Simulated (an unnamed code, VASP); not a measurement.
# WSe2: VASP beside the unnamed code

Contents of POSCAR:

```
WSe2
1.0
    3.3143636060      0.0000000000      0.0000000000
   -1.6571818030      2.8703230802      0.0000000000
    0.0000000000      0.0000000000     16.6586759938
W Se
1 2
Direct
    0.0000000000      0.0000000000     -0.0060028780
    0.3333333333      0.6666666667      0.0997031696
    0.3333333333      0.6666666667      0.9002968304
```

The input INCAR.step1:

```
SYSTEM = WSe2
ALGO = Normal
EDIFF = 1E-4
ENCUT = 520
GGA = PE
ISMEAR = 0
LASPH = .True.
LCHARG = .False.
LREAL = .False.
LWAVE = .True.
NBANDS = 20
NELM = 80
PREC = Accurate
SIGMA = 0.05
```

File INCAR.step2:

```
SYSTEM = WSe2
ALGO = Normal
EDIFF = 1E-7
ENCUT = 520
ISIF = 2
ISMEAR = 0
ISTART = 1
LASPH = .True.
LCHARG = .False.
LMIXTAU = .True.
LREAL = .False.
LWAVE = .False.
METAGGA = R2SCAN
NBANDS = 20
NELM = 80
PREC = Accurate
SIGMA = 0.05
```

The input KPOINTS:

```
k-points
0
Gamma
  12 12 2
  0 0 0
```

Input for the unnamed code:

```yaml
crystal:
  lattice:
    - [3.314363606, 0.0, 0.0]
    - [-1.657181803, 2.8703230802, 0.0]
    - [0.0, 0.0, 16.6586759938]
  atoms:
    - { symbol: W, position: [0.0, 0.0, -0.006002878] }
    - { symbol: Se, position: [0.3333333333, 0.6666666667, 0.0997031696] }
    - { symbol: Se, position: [0.3333333333, 0.6666666667, 0.9002968304] }
basis:
  ecutwfc: 500
kpoints:
  mp_grid: { grid: [12, 12, 2] }
hamiltonian:
  xc: r2scan
scf:
  occupations: { method: gaussian, width: 0.05 }
output:
  forces: true
  stress: true
  eigenvalues: true
```

Change from the starting cell: all W atoms moved -0.100 Å, as atom 1 along Cartesian [0 0 1].

Alike in both runs: task single point; functional r2SCAN; k mesh 12 × 12 × 2; occupations gaussian, width 0.05 eV; no spin polarisation.

|  | VASP | unnamed code |
| --- | --- | --- |
| version | VASP 6.6.1 | unnamed code |
| potentials or method | VASP PAW PBE potentials, release 64 (W_sv, Se) | scalar-relativistic, plane waves, PAW |
| plane-wave cutoff (eV) | 520 | 500 |
| valence electrons in the cell | 26 | 46 |

The unnamed code gave:

- gap on the k mesh at the Fermi level (eV): 1.65
- least direct gap on the mesh (eV): 1.65
- rms of the force components (eV/Å): 1.211

Task: Which values does VASP return?

Result: gap on the k mesh at the Fermi level (eV): 1.65; least direct gap on the mesh (eV): 1.65; rms of the force components (eV/Å): 1.217.

VASP's potentials were made for PBE, not for r2SCAN. Atom by atom the forces differ by 0.022 eV/Å (rms over components). VASP's potentials hold 26 valence electrons a cell and the unnamed code's 46, so a difference there can come from the potentials and not from the codes.

Spin-orbit coupling is off throughout.

Cost of the runs:

- unnamed code: 65 s of wall time on 1 thread of an Intel Xeon at 2.5 GHz (Skylake/Cascade Lake), started by `dft run input.yaml --threads 1 --pin off --max-ram 2560MiB --backend cpu --events-out ev --progress --plain --runs-dir out`.

Each run was timed once on a shared host, so it is rough. A time includes anything else that the run computed. The unnamed code was a development build.
